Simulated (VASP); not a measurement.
Na3Rh:

```
Na Rh
1.0
     4.71113    0.00000    0.00000
    -2.35557    4.07996    0.00000
     0.00000    0.00000    5.93997
Na Rh
3 1
Cartesian
  -1.2246 3.4270 2.7114
  0.0000 1.3059 2.7114
  1.2246 3.4270 2.7114
  0.0000 2.7200 5.4949
```

The cell was generated, and may not be a known phase.

```yaml
Program: VASP 6.6.1
Task: relaxation of cell and atoms
Functional: PBE
Potentials_or_basis: VASP PAW PBE potentials, release 64 (Na_pv, Rh_pv)
Cutoff: 600 eV
k_mesh: 6 × 6 × 4
Occupations: gaussian, width 0.1 eV
Spin: no spin polarisation
```

At the start: pressure 4.1 GPa; volume 28.54 Å³/atom.

Problem. How do energy, volume and symmetry change on relaxing?

Solution. Over 25 steps the energy falls by 1170.6 meV/atom and the volume is 34.25 Å³/atom (+20.0 %); space group P3m1 (No. 156, to 0.1 Å) before, P-6m2 (No. 187, to 0.1 Å).

Step by step:
```
step  energy change (eV)  largest force (eV/Å)  pressure (GPa)  volume (Å³)
   1              0.0000                0.9258            4.10       114.17
   2             -1.8928                0.2826            2.09       125.21
   3             -3.4105                0.9505            2.01       138.45
   4             -3.5676                1.1272            2.69       140.77
   5             -3.4404                2.0803            6.14       139.86
   6             -3.5871                0.1345           -5.90       195.95
   7             -4.1998                0.6842           -0.36       170.56
   8             -4.2006                0.7253           -0.18       169.23
   9             -4.3036                0.6505            0.37       164.35
  10             -4.3725                0.5411            0.80       157.21
  11             -4.3783                0.4893            0.82       154.18
  12             -4.4538                0.1496           -0.24       159.77
  13             -4.4572                0.0808           -0.47       161.14
  14             -4.5038                0.0883           -0.43       157.76
  15             -4.6230                0.1282           -0.15       147.11
  16             -4.3349                0.0375            2.42       123.54
  17             -4.6489                0.1208           -0.08       144.10
  18             -4.6640                0.1239            0.50       134.11
  19             -4.6755                0.1289            0.15       138.92
  20             -4.6770                0.1264            0.24       137.57
  21             -4.6768                0.1239            0.23       137.06
  22             -4.6745                0.0750           -0.56       138.63
  23             -4.6805                0.0357           -0.11       137.76
  24             -4.6815                0.0322            0.14       136.45
  25             -4.6826                0.0118            0.03       137.00
```

Final structure:
```
Na Rh
1.0
     7.43460    0.00000    0.00000
    -3.71730    6.43856    0.00000
     0.00000    0.00000    2.86209
Na Rh
3 1
Direct
  0.14605 0.85395 0.44905
  0.14605 0.29211 0.44905
  0.70789 0.85395 0.44905
  0.33333 0.66667 0.94732
```

Caveat: the volume moved by over 15 % at a fixed basis, so the end points are rough.

Timing: the PBE cell relaxation behind this (4 atoms in its input) took 12 min (wall time) on one MPI rank of Intel Xeon 6975P-C (Granite Rapids). Launch command: `mpirun -np 1 vasp_std > vasp.out`. The host was shared with other jobs.
